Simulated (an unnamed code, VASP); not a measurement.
## In2C in VASP and in the unnamed code

```
CELL_PARAMETERS angstrom
-3.55120 0.00006 -0.00254
-0.00304 -0.00967 -5.01318
0.00038 -6.17840 -0.01212
ATOMIC_POSITIONS crystal
In 0.99949 0.24734 0.66602
In 0.49951 0.24734 0.16603
In 0.50050 0.75267 0.83399
In 0.00047 0.75262 0.33399
C 0.00005 0.00007 0.00000
C 0.49999 0.99996 0.49997
```

Change from the starting cell: cell x2, atoms moved at random (sigma 0.1 Å) and cell strained at random (1.5 %), then relaxed without symmetry.

Alike in both runs: functional PBE; k mesh 6 × 4 × 4; occupations gaussian, width 0.2 eV; no spin polarisation.

The unnamed code relaxed the structure, and its values are those at the end. VASP's run is a single point on that final structure, the one shown.

|  | VASP | unnamed code |
| --- | --- | --- |
| version | VASP 6.6.1 | unnamed code |
| potentials or method | VASP PAW PBE potentials, release 64 (In_d, C), cutoff 520 eV | scalar-relativistic, plane waves, PAW |
| valence electrons in the cell | 60 | 60 |

|  | VASP | unnamed code | unnamed code less VASP |
| --- | --- | --- | --- |
| gap on the k mesh at the Fermi level (eV) | none | none | - |
| pressure (GPa) | 0.0 | -0.1 | -0.06 |

A gap of «none» marks a metal or a gap that the smearing closes.

Time and hardware:

- unnamed code: 63 s of wall time on 1 thread of an AMD EPYC 9R14 (Zen 4), started by `dft run input.yaml --threads 1 --pin off --max-ram 2560MiB --backend cpu --events-out ev --progress --plain --runs-dir out`.

Each run was timed once on a shared host, so it is rough. The unnamed code's time covers its whole relaxation, of 6 steps. The unnamed code was a development build.
